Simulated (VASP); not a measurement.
Here is a VASP 6.6.1 calculation.

Contents of INCAR:

```
SYSTEM = BeSnSb2
ALGO = Normal
EDIFF = 1E-7
ENCUT = 520
GGA = PE
ISIF = 2
ISMEAR = -1
LASPH = .True.
LCHARG = .True.
LELF = .True.
LREAL = .False.
LVHAR = .True.
LWAVE = .False.
NBANDS = 21
NELM = 100
PREC = Accurate
SIGMA = 0.02
```

KPOINTS

```
k-points
0
Gamma
  12 12 4
  0 0 0
```

POSCAR

```
BeSnSb2
1.0
    4.2762319274      0.0000000000      0.0000000000
   -2.1381159637      3.7033254816      0.0000000000
    0.0000000000      0.0000000000      7.1630085415
Be Sn Sb
1 1 2
Direct
    0.3333333333      0.6666666667     -0.0240960657
    0.6666666667      0.3333333333      0.5247372239
    0.3333333333      0.6666666667      0.3341820265
    0.6666666667      0.3333333333      0.9151768153
```

Potentials or basis: VASP PAW PBE potentials, release 64 (Be, Sn_d, Sb).

Launch:

```console
$ cat potpaw_PBE.64/Be/POTCAR potpaw_PBE.64/Sn_d/POTCAR potpaw_PBE.64/Sb/POTCAR > POTCAR
$ mpirun -np 1 vasp_std > vasp.out
```

(1) What does it give for the band gap on the k mesh?

(2) Estimate the largest force.

(3) What does it give for the pressure?

Results:

(1) zero (bands 13 and 14 overlap by 0.13 eV).

(2) 0.301 eV/Å.

(3) 1.0 GPa.

Caveat: spin-orbit coupling is left out, which moves the levels of the heavy elements.

Time and hardware: the PBE single point behind this (4 atoms in its input) took 1.9 min of wall time on one MPI rank of Intel Xeon Platinum 8259CL (Skylake/Cascade Lake). The host was shared, so the time is rough.
